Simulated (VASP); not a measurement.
# CuO (Pm-3m) in VASP: a series of runs, part 2 of 2

VASP 6.6.1. Earlier steps stand in the parts before.

## 3. Vibrations by perturbation theory, PBEsol

The input, INCAR:

```
  ALGO = Normal
  EDIFF = 1E-8
  ENCUT = 520
  GGA = PS
  IBRION = 8
  ISIF = 2
  ISMEAR = -1
  LASPH = T
  LCHARG = F
  LREAL = F
  LWAVE = F
  NELM = 60
  NSW = 1
  PREC = Accurate
  SIGMA = 0.05
```

The input, KPOINTS:

```
k-points
0
Gamma
  10 10 10
```

The input, POSCAR:

```
CuO
1.0
    2.5525506100      0.0000000000      0.0000000000
    0.0000000000      2.5525506100      0.0000000000
    0.0000000000      0.0000000000      2.5525506100
Cu O
1 1
Direct
    0.0000000000      0.0000000000      0.0000000000
    0.5000000000      0.5000000000      0.5000000000
```

Potentials or basis: VASP PAW PBE potentials, release 64 (Cu, O).

The run is started by

```console
cat potpaw_PBE.64/Cu/POTCAR potpaw_PBE.64/O/POTCAR > POTCAR
mpirun -np 1 vasp_std > vasp.out
```

OUTCAR:

```text
EDIFF = 1E-8
   ENCUT = 520
   GGA = PS
   IBRION = 8
   ISIF = 2
   ISMEAR = -1
   LASPH = T
   LREAL = F
   NELM = 60
   NSW = 1
   PREC = Accurate

 ion  position               nearest neighbor table
   1  0.000  0.000  0.000-   2 2.21   2 2.21   2 2.21   2 2.21   2 2.21   2 2.21   2 2.21   2 2.21

   2  0.500  0.500  0.500-   1 2.21   1 2.21   1 2.21   1 2.21   1 2.21   1 2.21   1 2.21   1 2.21

  LATTYP: Found a simple cubic cell.
 ALAT       =     2.5525506100

  Lattice vectors:

[... 616 lines left out ...]
  1X    -2.264240   -0.000000    0.000000    2.264240    0.000000   -0.000000
  1Y    -0.000000   -2.264240   -0.000000    0.000000    2.264240    0.000000
  1Z    -0.000000   -0.000000   -2.264240    0.000000    0.000000    2.264240
  2X     2.318675    0.000000   -0.000000   -2.318675   -0.000000    0.000000
  2Y     0.000000    2.318675   -0.000000   -0.000000   -2.318675    0.000000
  2Z     0.000000    0.000000    2.318675    0.000000   -0.000000   -2.318675

 Eigenvectors and eigenvalues of the dynamical matrix
 ----------------------------------------------------

   1 f  =    6.642824 THz    41.738093 2PiTHz  221.580751 cm-1    27.472499 meV
             X         Y         Z           dx          dy          dz
      0.000000  0.000000  0.000000    -0.444258   -0.000000   -0.000000
      1.276275  1.276275  1.276275     0.895899   -0.000000    0.000000
[... 21 lines left out ...]
   6 f/i=    0.031405 THz     0.197321 2PiTHz    1.047543 cm-1     0.129879 meV
             X         Y         Z           dx          dy          dz
      0.000000  0.000000  0.000000    -0.000000    0.000000    0.895899
      1.276275  1.276275  1.276275     0.000000    0.000000    0.444258

--------------------------------------------------------------------------------------------------------

 ELASTIC MODULI CONTR FROM IONIC RELAXATION (kBar)
 Direction    XX          YY          ZZ          XY          YZ          ZX
 --------------------------------------------------------------------------------
 XX           0.0000      0.0000      0.0000      0.0000      0.0000      0.0000
 YY           0.0000      0.0000      0.0000      0.0000      0.0000      0.0000
 ZZ           0.0000      0.0000      0.0000      0.0000      0.0000      0.0000
 XY           0.0000      0.0000      0.0000      0.0000      0.0000      0.0000
 YZ           0.0000      0.0000      0.0000      0.0000      0.0000      0.0000
 ZX           0.0000      0.0000      0.0000      0.0000      0.0000      0.0000
 --------------------------------------------------------------------------------
```

It took 65 s on 1 thread of AMD EPYC 7R43 (Zen 3), shared host; peak memory 0.15 GiB.

What came out:

```yaml
Highest_phonon_frequency_at_Γ_LO-TO_splitting_left_out: 222 cm⁻¹
```

Phonon frequencies in cm⁻¹ (negative: imaginary):
```
              q point           frequencies
(0.000, 0.000, 0.000)  -1 -1 -1 222 222 222
```

Caveat: the cell wasn't relaxed at this level first, which shifts response properties; the PAW data sets were made with another functional, which shifts forces and pressure a little.

## 4. Elastic constants, PBE

The input, INCAR:

```
  PREC = Accurate
  ENCUT = 600
  EDIFF = 1E-8
  ISMEAR = -1
  SIGMA = 0.05
  LREAL = F
  LASPH = T
  NELM = 80
  ALGO = Normal
  ISIF = 3
  LWAVE = F
  LCHARG = T
  GGA = PE
  NBANDS = 16
  IBRION = 6
  NFREE = 2
  POTIM = 0.015
  NSW = 1
```

The input, KPOINTS:

```
Automatic mesh
0
Gamma
  8 8 8
```

POSCAR is that of step 3.

The run is started by

```console
cat potpaw_PBE.64/Cu/POTCAR potpaw_PBE.64/O/POTCAR > POTCAR
mpirun -np 1 vasp_std > vasp.out
```

Run time: 5.7 min. Hardware: 1 thread of AMD EPYC 7R43 (Zen 3), shared host; peak memory 0.18 GiB.

It converged, with:

| Item | Value |
| --- | --- |
| Elastic constants C11, C12, C44 | 494, 152, -82 GPa |
| Voigt bulk modulus | 266 GPa |
| Highest phonon frequency at Γ, LO-TO splitting left out | 242 cm⁻¹ |

Phonon frequencies in cm⁻¹ (negative: imaginary):
```csv
q point,frequencies
"(0.000, 0.000, 0.000)",-1 -1 -1 242 242 242
```

Elastic tensor in Voigt notation (GPa, in the Cartesian axes of the cell as first typed):
```
494 152 152   0   0   0
152 494 152   0   0   0
152 152 494   0   0   0
  0   0   0 -82   0   0
  0   0   0   0 -82   0
  0   0   0   0   0 -82
```

Clamped-ion elastic tensor (GPa):
```
494 152 152   0   0   0
152 494 152   0   0   0
152 152 494   0   0   0
  0   0   0 -82   0   0
  0   0   0   0 -82   0
  0   0   0   0   0 -82
```

Pressure term: the cell is under a pressure of 20.9 GPa, the mean of the first three numbers on the first "in kB" line of OUTCAR. With IBRION = 6, VASP's tables follow a convention in which the nine constants of the upper-left block (C11, C12, …, C33) lack the cell's pressure, while stability, moduli and sound speeds follow from the slopes of stress against strain, which include it. So 20.9 GPa was added to those nine, and the others, such as C44, are unchanged. That makes C11 494 GPa in place of 473, and the Voigt bulk modulus 266 GPa in place of 245.

Caveat: the cell is under stress, which shifts elastic constants; the elastic tensor has a negative eigenvalue, so either the cell is unstable as it stands or the mesh is too thin.

## 5. Single point, PBE+U, collinear spin, ferromagnetic start

The input, INCAR:

```
SYSTEM = CuO
  PREC = Accurate
  ENCUT = 700
  EDIFF = 1E-6
  ISMEAR = 0
  SIGMA = 0.05
  LREAL = .FALSE.
  LASPH = .TRUE.
  NELM = 200
  ALGO = Normal
  ISIF = 2
  LWAVE = .FALSE.
  LCHARG = .FALSE.
  ISPIN = 2
  MAGMOM = 0.6 0
  LORBIT = 11
  LMAXMIX = 4
  LDAU = .TRUE.
  LDAUTYPE = 2
  LDAUL = 2 -1
  LDAUU = 6 0
  LDAUJ = 0 0
  LDAUPRINT = 1
  GGA = PE
  NBANDS = 24
  GGA_COMPAT = .FALSE.
```

The input, KPOINTS:

```
regular mesh
0
G
  7 7 7
  0 0 0
```

POSCAR is that of step 4.

Potentials or basis: VASP PAW PBE potentials, release 64 (Cu_sv_GW, O).

The run is started by

```console
cat potpaw_PBE.64/Cu_sv_GW/POTCAR potpaw_PBE.64/O/POTCAR > POTCAR
mpirun -np 1 vasp_std > vasp.out
```

It used 110 s of CPU time on 1 thread of AMD EPYC 7R13 Processor (Zen 3), with other jobs on the host.

It converged, with:

| Quantity | Value |
| --- | --- |
| Free energy | -6.0783 eV |
| Pressure | 17.2 GPa |
| Band gap on the k mesh | zero (filled and empty bands overlap) |
| Net moment | 1.00 μB per cell |
| Site moments | Cu +0.42; O +0.55 μB |
| Valence electrons inside the program's atomic spheres | Cu 17.57; O 4.90 |

Levels at points of the mesh, in eV from the Fermi level:
Spin up:
```
           k point  band 9  band 10  band 11  band 12  band 13  band 14  band 15  band 16  band 17  band 18
(0.00, 0.00, 0.00)   -3.09    -3.09    -2.33    -2.33    -2.33     1.75    16.25    16.25    21.55    21.55
```
Spin down:
| k point | band 9 | band 10 | band 11 | band 12 | band 13 | band 14 | band 15 | band 16 |
| --- | --- | --- | --- | --- | --- | --- | --- | --- |
| (0.00, 0.00, 0.00) | -1.61 | -1.61 | -1.35 | -1.35 | -1.35 | 2.04 | 16.31 | 16.31 |

Eigenvalues of the final occupation matrices:
| site | spin | trace | eigenvalues |
| --- | --- | --- | --- |
| site 1 d | 1 | 4.78 | 0.94 0.94 0.97 0.97 0.97 |
| site 1 d | 2 | 4.33 | 0.82 0.82 0.82 0.93 0.93 |

Caveat: a cell with one magnetic atom can't hold antiferromagnetic order, which such compounds often take.

## 6. Single point, PBE+U, collinear spin, ferromagnetic start

The input, INCAR:

```
SYSTEM = CuO
ALGO = Normal ; EDIFF = 1E-6
ENCUT = 700 ; GGA = PE
GGA_COMPAT = .False. ; ISIF = 2
ISMEAR = 0 ; ISPIN = 2
LASPH = .True. ; LCHARG = .False.
LDAU = .True. ; LDAUJ = 0 0
LDAUL = 2 -1 ; LDAUPRINT = 1
LDAUTYPE = 2 ; LDAUU = 6 0
LMAXMIX = 4 ; LORBIT = 11
LREAL = .False. ; LWAVE = .False.
MAGMOM = 0.48 0 ; NBANDS = 24
NELM = 200 ; PREC = Accurate
SIGMA = 0.05
```

The input, KPOINTS:

```
k-points
0
Gamma
  7 7 7
  0 0 0
```

POSCAR is that of step 5.

Potentials or basis: VASP PAW PBE potentials, release 64 (Cu_sv_GW, O).

The run is started by

```console
cat potpaw_PBE.64/Cu_sv_GW/POTCAR potpaw_PBE.64/O/POTCAR > POTCAR
mpirun -np 1 vasp_std > vasp.out
```

Run time: 58 s. Hardware: 1 thread of Intel Xeon Platinum 8259CL at 2.50GHz (Skylake/Cascade Lake), shared host; peak memory 0.17 GiB.

The run converged. Its results:

```
Free energy                                           : -6.0783 eV
Pressure                                              : 17.2 GPa
Band gap on the k mesh                                : zero (filled and empty bands overlap)
Net moment                                            : 1.00 μB per cell
Site moments                                          : Cu +0.42; O +0.55 μB
Valence electrons inside the program's atomic spheres : Cu 17.57; O 4.90
```

Levels at points of the mesh, in eV from the Fermi level:
Spin up:
```
           k point  band 11  band 12  band 13  band 14  band 15  band 16
(0.00, 0.00, 0.00)    -2.33    -2.33    -2.33     1.75    16.25    16.25
```
Spin down:
```tsv
k point	band 8	band 9	band 10	band 11	band 12	band 13	band 14	band 15	band 16	band 17
(0.00, 0.00, 0.00)	-1.61	-1.61	-1.61	-1.35	-1.35	-1.35	2.04	16.31	16.31	21.77
```

Eigenvalues of the final occupation matrices:
| site | spin | trace | eigenvalues |
| --- | --- | --- | --- |
| site 1 d | 1 | 4.78 | 0.94 0.94 0.97 0.97 0.97 |
| site 1 d | 2 | 4.33 | 0.82 0.82 0.82 0.93 0.93 |

Caveat: a cell with one magnetic atom can't hold antiferromagnetic order, which such compounds often take. The state reached can hang on the start; a lower one may exist.
